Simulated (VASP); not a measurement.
Wanted: the native input for a VASP 6.6.1 run.

```yaml
Task: electric field gradients
Functional: PBE
Potentials_or_basis: VASP PAW PBE potentials, release 64 (Se)
Cutoff: 520 eV
k_mesh: 6 × 6 × 6
Occupations: fermi-dirac, width 0.01 eV
Spin: no spin polarisation
Dipole_correction: no
Further_INCAR_settings: ALGO = Normal; EDIFF = 1e-08; NBANDS = 27
```

The structure of Se lies in POSCAR:

```
Se
1.0
    5.5650285483      3.2129707304      1.4461923599
   -5.5650285483      3.2129707304      1.4461923599
    0.0000000000     -6.4259414609      1.4461923599
Se
6
Direct
    0.2806600000      0.1625100000      0.9181800000
    0.9181800000      0.2806600000      0.1625100000
    0.1625100000      0.9181800000      0.2806600000
    0.7193400000      0.8374900000      0.0818200000
    0.0818200000      0.7193400000      0.8374900000
    0.8374900000      0.0818200000      0.7193400000
```

The input as run:

INCAR

```
ALGO = Normal ; EDIFF = 1E-8
ENCUT = 520 ; GGA = PE
ISIF = 2 ; ISMEAR = -1
LASPH = True ; LCHARG = False
LEFG = True ; LREAL = False
LWAVE = False ; NBANDS = 27
NELM = 100 ; PREC = Accurate
SIGMA = 0.01
```

KPOINTS

```
k-points
0
Gamma
  6 6 6
```

Potentials or basis: VASP PAW PBE potentials, release 64 (Se).

Run with:

```bash
$ cat potpaw_PBE.64/Se/POTCAR > POTCAR
$ mpirun -np 1 vasp_std > vasp.out
```

Results of the run:

```yaml
Pressure: 7.0 GPa
Largest_force: 1.293 eV/Å
Band_gap_on_the_k_mesh: 1.30 eV (least direct gap 1.52 eV)
Largest_electric_field_gradient_by_atom: Se -537.6 V/Å²
```

Caveat: the cell stands under pressure; this functional lacks dispersion, which holds the molecules together, so the pressure and a relaxed volume are unreliable; without QUAD_EFG the Cq values of the log hold for a quadrupole moment of 1 mb, not for the nuclei; forces of over 1 eV/Å act on the atoms, so gaps and moduli don't describe the material at rest.

Run time: 2.5 min on 1 thread of Intel(R) Xeon(R) Platinum 8488C (Sapphire Rapids), with other jobs on the host, peak memory 0.39 GiB.
